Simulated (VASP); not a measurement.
# Si8C7 (a cell with a defect) in VASP: relaxation of the atoms with PBE

Aim: the relaxation of the atoms of Si8C7 (a cell with a defect) with PBE.

Everything below comes from runs of VASP 6.6.1. Logs are shortened: lines on timing, memory, paths and dates and some standing lists are left out, and cuts for length are marked.

## 1. The cell of the first run

The cell holds a defect, 15 atoms: a = 5.074 Å, b = 6.184 Å, c = 6.184 Å, α = 120.00°, β = 90.00°, γ = 90.00°.

## 2. Relaxation of the atoms, PBE, collinear spin (atoms taken out)

INCAR

```
SYSTEM = Si8C7
PREC     = Accurate       ! precision mode
ENCUT    = 520            ! plane-wave cutoff, eV
EDIFF    = 1E-6           ! SCF threshold, eV
ISMEAR   = 0              ! smearing method
SIGMA    = 0.01           ! smearing width, eV
LREAL    = Auto         
LASPH    = .TRUE.         ! aspherical terms in the spheres
NELM     = 150            ! most SCF steps
ALGO     = Normal         ! electronic algorithm
ISIF     = 2              ! what is computed and relaxed
LWAVE    = .FALSE.        ! write WAVECAR
LCHARG   = .FALSE.        ! write CHGCAR
ISPIN    = 2              ! spin polarisation
MAGMOM   = 0.75 0 0 0 0.75 0.75 0.75 0 0 0 0 0 0 0 0 ! initial moments
LORBIT   = 11             ! projections on sites
GGA      = PE             ! functional
IBRION   = 2              ! ionic algorithm
NSW      = 65             ! ionic steps
EDIFFG   = -0.025         ! ionic threshold
NELECT   = 59.0         
KPAR     = 2
```

KPOINTS

```
regular mesh
0
G
  4 4 4
  0 0 0
```

POSCAR

```
Si8C7
1.0
    0.0000000000      0.0000000000     -5.0742922873
    3.0919365181     -5.3553911431      0.0000000000
   -6.1838730361      0.0000000000      0.0000000000
Si C
8 7
Direct
    0.5171235364      0.1666666667      0.3333333333
    0.5001461045      0.6681168643      0.3362337287
    0.5001461045      0.1637662713      0.8318831357
    0.5001461045      0.6681168643      0.8318831357
   -0.0021459904      0.3388137760      0.1611862240
   -0.0021459904      0.8223724479      0.1611862240
   -0.0021459904      0.3388137760      0.6776275521
   -0.0028154084      0.8333333333      0.6666666667
    0.1261122824      0.6684324565      0.3368649129
    0.1261122824      0.1631350871      0.8315675435
    0.1261122824      0.6684324565      0.8315675435
    0.6215666402      0.3339644473      0.1660355527
    0.6215666402      0.8320711055      0.1660355527
    0.6215666402      0.3339644473      0.6679288945
    0.6240730550      0.8333333333      0.6666666667
```

Potentials or basis: VASP PAW PBE potentials, release 64 (Si, C).

The run is started by

```sh
> cat potpaw_PBE.64/Si/POTCAR potpaw_PBE.64/C/POTCAR > POTCAR
> mpirun -np 2 vasp_std > vasp.out
```

OUTCAR:

```text
SYSTEM = Si8C7
   PREC = Accurate
   ENCUT = 520
   EDIFF = 1E-6
   ISMEAR = 0
   LREAL = Auto
   LASPH = .TRUE.
   NELM = 150
   ISIF = 2
   ISPIN = 2
   LORBIT = 11
   GGA = PE
   IBRION = 2
   NSW = 65
   EDIFFG = -0.025
   NELECT = 59.0

 ion  position               nearest neighbor table
   1  0.517  0.167  0.333-  14 1.87  12 1.87  13 1.87   5 3.06   7 3.06   6 3.06   3 3.09   2 3.09
                             4 3.09   4 3.09   3 3.09   2 3.09
   2  0.500  0.668  0.336-  15 1.88  12 1.89  13 1.89   9 1.90   4 3.07   3 3.07   6 3.08   5 3.08
                             8 3.08   1 3.09   1 3.09   6 3.10   5 3.10   8 3.11   4 3.12   3 3.12
   3  0.500  0.164  0.832-  15 1.88  12 1.89  14 1.89  10 1.90   2 3.07   4 3.07   5 3.08   7 3.08
                             8 3.08   1 3.09   1 3.09   5 3.10   7 3.10   8 3.11   2 3.12   4 3.12
   4  0.500  0.668  0.832-  15 1.88  13 1.89  14 1.89  11 1.90   2 3.07   3 3.07   6 3.08   7 3.08
                             8 3.08   1 3.09   1 3.09   6 3.10   7 3.10   8 3.11   2 3.12   3 3.12
   5  0.998  0.339  0.161-  10 1.88   9 1.88  12 1.91   7 2.99   6 2.99   1 3.06   3 3.08   2 3.08
                             8 3.09   8 3.09   3 3.10   2 3.10
   6  0.998  0.822  0.161-   9 1.88  11 1.88  13 1.91   7 2.99   5 2.99   1 3.06   4 3.08   2 3.08
                             8 3.09   8 3.09   4 3.10   2 3.10
   7  0.998  0.339  0.678-  10 1.88  11 1.88  14 1.91   5 2.99   6 2.99   1 3.06   3 3.08   4 3.08
                             8 3.09   8 3.09   3 3.10   4 3.10
   8  0.997  0.833  0.667-  11 1.88   9 1.88  10 1.88  15 1.89   2 3.08   4 3.08   3 3.08   6 3.09
                             6 3.09   5 3.09   5 3.09   7 3.09   7 3.09   2 3.11   4 3.11   3 3.11
   9  0.126  0.668  0.337-   6 1.88   5 1.88   8 1.88   2 1.90
  10  0.126  0.163  0.832-   7 1.88   5 1.88   8 1.88   3 1.90
  11  0.126  0.668  0.832-   6 1.88   7 1.88   8 1.88   4 1.90
  12  0.622  0.334  0.166-   1 1.87   3 1.89   2 1.89   5 1.91
  13  0.622  0.832  0.166-   1 1.87   4 1.89   2 1.89   6 1.91
  14  0.622  0.334  0.668-   1 1.87   4 1.89   3 1.89   7 1.91
  15  0.624  0.833  0.667-   2 1.88   4 1.88   3 1.88   8 1.89

  LATTYP: Found a hexagonal cell.
 ALAT       =     6.1838730362
 C/A-ratio  =     0.8205686400

  Lattice vectors:

 A1 = (   3.0919365181,  -5.3553911431,   0.0000000000)
 A2 = (  -6.1838730361,   0.0000000000,   0.0000000000)
 A3 = (   0.0000000000,   0.0000000000,  -5.0742922873)

Analysis of symmetry for initial positions (statically):
=====================================================================
 Subroutine PRICEL returns:
 Original cell was already a primitive cell.

 Routine SETGRP: Setting up the symmetry group for a
 hexagonal supercell.

 Subroutine GETGRP returns: Found  6 space group operations
 (whereof  2 operations were pure point group operations)
 out of a pool of 24 trial point group operations.

The static configuration has the point symmetry C_1h.
 The point group associated with its full space group is C_3v.

Analysis of symmetry for dynamics (positions and initial velocities):
=====================================================================
 Subroutine PRICEL returns:
 Original cell was already a primitive cell.

 Routine SETGRP: Setting up the symmetry group for a
 hexagonal supercell.

 Subroutine GETGRP returns: Found  6 space group operations
 (whereof  2 operations were pure point group operations)
 out of a pool of 24 trial point group operations.

The dynamic configuration has the point symmetry C_1h.
 The point group associated with its full space group is C_3v.

Analysis of structural, dynamic, and magnetic symmetry:
=====================================================================
 Subroutine PRICEL returns:
 Original cell was already a primitive cell.

 Routine SETGRP: Setting up the symmetry group for a
 hexagonal supercell.

 Subroutine GETGRP returns: Found  6 space group operations
 (whereof  2 operations were pure point group operations)
 out of a pool of 24 trial point group operations.

The overall configuration has the point symmetry C_1h.
 The point group associated with its full space group is C_3v.

 Subroutine INISYM returns: Found  6 space group operations
 (whereof  2 operations are pure point group operations),
 and found     1 'primitive' translations

[... 123 lines left out ...]
   ISMEAR =     0;   SIGMA  =   0.01  broadening in eV -4-tet -1-fermi 0-gaus
   EFERMI_NEDOS =   21; number of points for ismear=-14 and -15
   IALGO  =     38    algorithm
   IMIX   =      4    mixing-type and parameters
     AMIX     =   0.40;   BMIX     =  1.00
     AMIX_MAG =   1.60;   BMIX_MAG =  1.00
  volume/ion in A,a.u.               =      11.20        75.60
  Fermi-wavevector in a.u.,A,eV,Ry     =   1.154914  2.182472 18.147818  1.333827
  Thomas-Fermi vector in A             =   2.291547
   LORBIT       =     11    0 simple, 1 ext, 2 COOP (PROOUT), +10 PAW based schemes
   GGA     = PE    functional components
   LHFCALC =     F    Hartree Fock is set to
   AEXX    =    0.0000 exact exchange contribution
   IVDW    =     0    specifies the selected vdW correction
   LEPSILON=     F    determine dielectric tensor
   LRPA    =     F    only Hartree local field effects (RPA)
 conjugate gradient relaxation of ions
 spin polarized calculation
 Gauss-broadening in eV      SIGMA  =   0.01
  energy-cutoff  :      520.00
  volume of cell :      168.05
 maximum number of plane-waves:      4542
 NGX is ok and might be reduce to    40

 number of electron      59.0000000 magnetization       0.0740367

 number of electron      59.0000000 magnetization      -0.0622506

 Free energy of the ion-electron system (eV)
  ---------------------------------------------------
  ext. energy  EPLUGINS =         0.00000000
  ---------------------------------------------------
  free energy    TOTEN  =      -116.37931017 eV

  energy without entropy =     -116.37906575  energy(sigma->0) =     -116.37918796

 E-fermi :   8.9289     XC(G=0): -11.0114

 val. band max:        8.9258437624   @ k =   0.0000   0.2500   0.2500
 cond. band min:       8.9502617697   @ k =   0.0000   0.2500   0.2500
 fundamental gap:      0.0244180074
 Fermi energy:         8.9288630979

 spin component 1

 k-point     1 :       0.0000    0.0000    0.0000
  band No.  band energies     occupation
      1      -7.5350      1.00000
      2      -4.5379      1.00000
      3      -4.5379      1.00000
      4      -4.4425      1.00000
      5      -3.7070      1.00000
      6      -3.0840      1.00000
[... 535 lines left out ...]
     38      13.4215      0.00000
     39      13.4641      0.00000
 Fermi energy:         8.9288630979

 spin component 2

 k-point     1 :       0.0000    0.0000    0.0000
  band No.  band energies     occupation
      1      -7.5387      1.00000
      2      -4.5412      1.00000
      3      -4.5412      1.00000
      4      -4.4454      1.00000
      5      -3.7095      1.00000
      6      -3.0870      1.00000
[... 535 lines left out ...]
     38      13.4123      0.00000
     39      13.4603      0.00000

------------------------ aborting loop because EDIFF is reached ----------------------------------------

  FORCE on cell =-STRESS in cart. coord.  units (eV):
  Direction    XX          YY          ZZ          XY          YZ          ZX
  --------------------------------------------------------------------------------------
  -------------------------------------------------------------------------------------
  Total      -10.3437130    -10.3437130    -13.2908340      0.0000000      0.0000000     -0.0000000
  in kB      -98.6188205    -98.6188205   -126.7172026      0.0000000      0.0000000     -0.0000000
  external PRESSURE =    -107.9849478 kB  Pullay stress =       0.0000000 kB

 VOLUME and BASIS-vectors are now :
 -----------------------------------------------------------------------------
  energy-cutoff  :      520.00
  volume of cell :      168.05
      direct lattice vectors                 reciprocal lattice vectors
     0.000000000  0.000000000 -5.074292287     0.000000000  0.000000000 -0.197071817
     3.091936518 -5.355391143  0.000000000     0.000000000 -0.186727724  0.000000000
    -6.183873036  0.000000000  0.000000000    -0.161710953 -0.093363862  0.000000000

 POSITION                                       TOTAL-FORCE (eV/Angst)
 -----------------------------------------------------------------------------------
     -1.54597     -0.89257     -2.62404         0.000000     -0.000000      0.000282
     -0.01345     -3.57803     -2.53789        -0.003205     -0.001850     -0.006183
     -4.63790     -0.87703     -2.53789        -0.000000      0.003700     -0.006183
     -3.07848     -3.57803     -2.53789         0.003205     -0.001850     -0.006183
      0.05084     -1.81448     -5.06340         0.006674     -0.003853     -0.002338
      1.54597     -4.40413     -5.06340        -0.000000      0.007707     -0.002338
     -3.14277     -1.81448     -5.06340        -0.006674     -0.003853     -0.002338
     -1.54597     -4.46283     -5.06001         0.000000      0.000000      0.016200
     -0.01638     -3.57972     -0.63993         0.000377      0.000218     -0.000980
     -4.63790     -0.87365     -0.63993         0.000000     -0.000436     -0.000980
     -3.07556     -3.57972     -0.63993        -0.000377      0.000218     -0.000980
      0.00585     -1.78851     -3.15401        -0.002525      0.001458      0.007295
      1.54597     -4.45607     -3.15401         0.000000     -0.002916      0.007295
     -3.09779     -1.78851     -3.15401         0.002525      0.001458      0.007295
     -1.54597     -4.46283     -3.16673         0.000000     -0.000000     -0.009867
 -----------------------------------------------------------------------------------
    total drift:                               -0.000001     -0.000000     -0.015946

  FREE ENERGIE OF THE ION-ELECTRON SYSTEM (eV)
  ---------------------------------------------------
  free  energy   TOTEN  =      -116.3793101744 eV

  energy  without entropy=     -116.3790657524  energy(sigma->0) =     -116.37918796

 reached required accuracy - stopping structural energy minimisation

 total charge

# of ion       s       p       d       tot
------------------------------------------
    1        0.729   0.859   0.000   1.588
    2        0.702   0.942   0.000   1.644
    3        0.702   0.942   0.000   1.644
    4        0.702   0.942   0.000   1.644
    5        0.740   0.864   0.000   1.604
    6        0.740   0.864   0.000   1.604
    7        0.740   0.864   0.000   1.604
    8        0.703   0.948   0.000   1.651
    9        0.843   1.666   0.000   2.509
   10        0.843   1.666   0.000   2.509
   11        0.843   1.666   0.000   2.509
   12        0.840   1.667   0.000   2.507
   13        0.840   1.667   0.000   2.507
   14        0.840   1.667   0.000   2.507
   15        0.835   1.700   0.000   2.535
--------------------------------------------------
tot         11.640  18.926   0.000  30.566

 magnetization (x)

# of ion       s       p       d       tot
------------------------------------------
    1       -0.000  -0.002   0.000  -0.003
    2        0.000  -0.000   0.000  -0.000
    3        0.000  -0.000   0.000  -0.000
    4        0.000  -0.000   0.000  -0.000
    5       -0.002  -0.004   0.000  -0.006
    6       -0.002  -0.004   0.000  -0.006
    7       -0.002  -0.004   0.000  -0.006
    8        0.000  -0.000   0.000   0.000
    9       -0.000  -0.001   0.000  -0.001
   10       -0.000  -0.001   0.000  -0.001
   11       -0.000  -0.001   0.000  -0.001
   12       -0.000  -0.001   0.000  -0.001
   13       -0.000  -0.001   0.000  -0.001
   14       -0.000  -0.001   0.000  -0.001
   15        0.000  -0.000   0.000  -0.000
--------------------------------------------------
tot         -0.009  -0.019   0.000  -0.028
```

Run time: 68 s. Hardware: 2 MPI ranks of Intel Xeon 6975P-C (Granite Rapids), shared host; peak memory 0.39 GiB.

What came out:

* Free energy: -116.3793 eV
* Largest force after relaxing: 0.016 eV/Å
* Net moment: -0.06 μB per cell
* Valence electrons inside the program's atomic spheres: Si 1.59, 1.64, 1.60, 1.65 (each value once); C 2.51, 2.54 (each value once)

Forces in eV/Å, atoms in the order of the input:
```
Si   0.000  0.000  0.000
Si  -0.003 -0.002 -0.006
Si   0.000  0.004 -0.006
Si   0.003 -0.002 -0.006
Si   0.007 -0.004 -0.002
Si   0.000  0.008 -0.002
Si  -0.007 -0.004 -0.002
Si   0.000  0.000  0.016
C    0.000  0.000 -0.001
C    0.000  0.000 -0.001
C    0.000  0.000 -0.001
C   -0.003  0.001  0.007
C    0.000 -0.003  0.007
C    0.003  0.001  0.007
C    0.000  0.000 -0.010
```

Final structure:
```xyz
15
Lattice="0.0000 0.0000 -5.0743 3.0919 -5.3554 0.0000 -6.1839 0.0000 0.0000" Properties=species:S:1:pos:R:3 pbc="T T T"
Si   -1.5460   -0.8926   -2.6240
Si   -0.0135   -3.5780   -2.5379
Si   -4.6379   -0.8770   -2.5379
Si   -3.0785   -3.5780   -2.5379
Si    0.0508   -1.8145   -5.0634
Si    1.5460   -4.4041   -5.0634
Si   -3.1428   -1.8145   -5.0634
Si   -1.5460   -4.4628   -5.0600
C    -0.0164   -3.5797   -0.6399
C    -4.6379   -0.8737   -0.6399
C    -3.0756   -3.5797   -0.6399
C     0.0059   -1.7885   -3.1540
C     1.5460   -4.4561   -3.1540
C    -3.0978   -1.7885   -3.1540
C    -1.5460   -4.4628   -3.1667
```

Caveat: the cell carries a net charge on a neutralising background, which shifts energy and pressure; the cell differs from its parent crystal (atoms taken out); the cell is charged against a uniform background, so pressure and absolute levels hang on convention; the relaxation stopped at its first step, so nothing moved.
